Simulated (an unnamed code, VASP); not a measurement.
**SrTiO3 in VASP and in the unnamed code**

```
Sr Ti O
1.0
    -2.55623    2.71240    3.82610
     2.71240   -2.55623    3.82610
     2.66600    2.66600   -3.71634
Sr Ti O
2 2 6
Direct
  0.75000 0.25000 0.50000
  0.25000 0.75000 0.50000
  0.00000 0.00000 0.00000
  0.50000 0.50000 0.00000
  0.25000 0.25000 0.00000
  0.75000 0.75000 0.00000
  0.72528 0.22528 0.95056
  0.22528 0.27472 0.50000
  0.27472 0.77472 0.04944
  0.77472 0.72528 0.50000
```

Change from the starting cell: equal engineering shear yz, xz and xy +0.0400, equal normal strain along x, y and z -0.0200.

Alike in both runs: task single point; functional PBEsol; k mesh 8 × 8 × 8; occupations gaussian, width 0.05 eV; no spin polarisation.

|  | VASP | unnamed code |
| --- | --- | --- |
| version | VASP 6.6.1 | unnamed code |
| potentials or method | VASP PAW PBE potentials, release 64 (Sr_sv, Ti_sv, O) | scalar-relativistic, plane waves, PAW |
| plane-wave cutoff (eV) | 520 | 520 |
| valence electrons in the cell | 80 | 80 |

The unnamed code gave:

```
gap on the k mesh at the Fermi level (eV)                     : 1.96
least direct gap on the mesh (eV)                             : 1.97
pressure (GPa)                                                : 13.7
traceless stress, the component that is largest in VASP (GPa) : -6.40
rms of the force components (eV/Å)                            : 0.052
```

Q: What did VASP give for the same quantities?

A: gap on the k mesh at the Fermi level (eV): 1.92; least direct gap on the mesh (eV): 1.93; pressure (GPa): 14.5; traceless stress, the component that is largest in VASP (GPa): -6.45; rms of the force components (eV/Å): 0.053.

VASP's potentials were made for PBE, not for PBEsol, and the unnamed code warns of the same on its side. Atom by atom the forces differ by 0.005 eV/Å (rms over components).

Run times:

- unnamed code: 37 s of wall time on 4 threads of an Arm Neoverse N1, started by `dft run input.yaml --threads 4 --pin off --max-ram 8192MiB --backend cpu --events-out ev --progress --plain --runs-dir out`.

Each run was timed once on a shared host, so it is rough. A run may also have computed things that aren't shown. The unnamed code was a development build.
